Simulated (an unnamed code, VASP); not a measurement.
**One calculation of Mg3CdSe4, two programs**

INCAR

```
SYSTEM = Mg3CdSe4
PREC = Accurate
ENCUT = 520
EDIFF = 1E-6
ISMEAR = 0
SIGMA = 0.1
LREAL = .False.
LASPH = .True.
NELM = 60
ALGO = Normal
ISIF = 2
LWAVE = .False.
LCHARG = .False.
GGA = PE
NBANDS = 31
```

The input KPOINTS:

```
Automatic mesh
0
Gamma
  4 4 1
  0 0 0
```

File POSCAR:

```
Mg3CdSe4
1.0
    4.2840619631      0.0000000000      0.0000000000
    0.0000000000      4.2840619631      0.0000000000
    0.0000000000      0.0000000000     12.0372593064
Mg Cd Se
3 1 4
Direct
    1.0000000000      0.0000000000      0.7546136049
    0.5000000000      0.5000000000      0.0000000000
    1.0000000000      0.0000000000      0.2453863951
    0.5000000000      0.5000000000      0.5000000000
    0.5000000000      0.0000000000      0.1226959202
    0.0000000000      0.5000000000      0.3670790743
    0.5000000000      0.0000000000      0.6329209257
    0.0000000000      0.5000000000      0.8773040798
```

Input for the unnamed code:

```yaml
crystal:
  lattice:
    - [4.2840619631, 0.0, 0.0]
    - [0.0, 4.2840619631, 0.0]
    - [0.0, 0.0, 12.0372593064]
  atoms:
    - { symbol: Mg, position: [1.0, 0.0, 0.7546136049] }
    - { symbol: Mg, position: [0.5, 0.5, 0.0] }
    - { symbol: Mg, position: [1.0, 0.0, 0.2453863951] }
    - { symbol: Cd, position: [0.5, 0.5, 0.5] }
    - { symbol: Se, position: [0.5, 0.0, 0.1226959202] }
    - { symbol: Se, position: [0.0, 0.5, 0.3670790743] }
    - { symbol: Se, position: [0.5, 0.0, 0.6329209257] }
    - { symbol: Se, position: [0.0, 0.5, 0.8773040798] }
basis:
  ecutwfc: 420
kpoints:
  mp_grid: { grid: [4, 4, 1] }
hamiltonian:
  xc: pbe
scf:
  occupations: { method: gaussian, width: 0.1 }
  lower_state_search: "off"
output:
  forces: true
  stress: true
  eigenvalues: true
```

Alike in both runs: task single point; functional PBE; k mesh 4 × 4 × 1; occupations gaussian, width 0.1 eV; no spin polarisation.

|  | VASP | unnamed code |
| --- | --- | --- |
| version | VASP 6.6.1 | unnamed code |
| potentials or method | VASP PAW PBE potentials, release 64 (Mg, Cd, Se) | scalar-relativistic, plane waves, PAW |
| plane-wave cutoff (eV) | 520 | 420 |
| valence electrons in the cell | 42 | 114 |

|  | VASP | unnamed code | unnamed code less VASP |
| --- | --- | --- | --- |
| gap on the k mesh at the Fermi level (eV) | 1.86 | 1.86 | +0.004 |
| least direct gap on the mesh (eV) | 1.86 | 1.86 | +0.004 |
| pressure (GPa) | 0.0 | 0.0 | -0.03 |
| traceless stress, the component that is largest in VASP (GPa) | -0.09 | -0.10 | -0.005 |
| rms of the force components (eV/Å) | 0.014 | 0.004 | -0.0103 |

Atom by atom the forces differ by 0.010 eV/Å (rms over components). VASP's potentials hold 42 valence electrons a cell and the unnamed code's 114, so a difference there can come from the potentials and not from the codes.

The k mesh is coarse, so the values compare programs but aren't converged.

How long it took:

|  | unnamed code | VASP |
| --- | --- | --- |
| wall time | 3.2 s | not given |
| run on | 1 thread | 1 core |
| processor | Intel Xeon 6975P-C (Granite Rapids) | Intel Xeon 6975P-C (Granite Rapids) |
| launch command | `dft run input.yaml --threads 1 --pin off --max-ram 2560MiB --backend cpu --events-out ev --progress --plain --runs-dir out` | `mpirun -np 1 vasp_std > vasp.out` |

Each time is that of a single run on a host shared with other jobs, which can slow it. A time includes anything else that the run computed. The unnamed code was a development build.
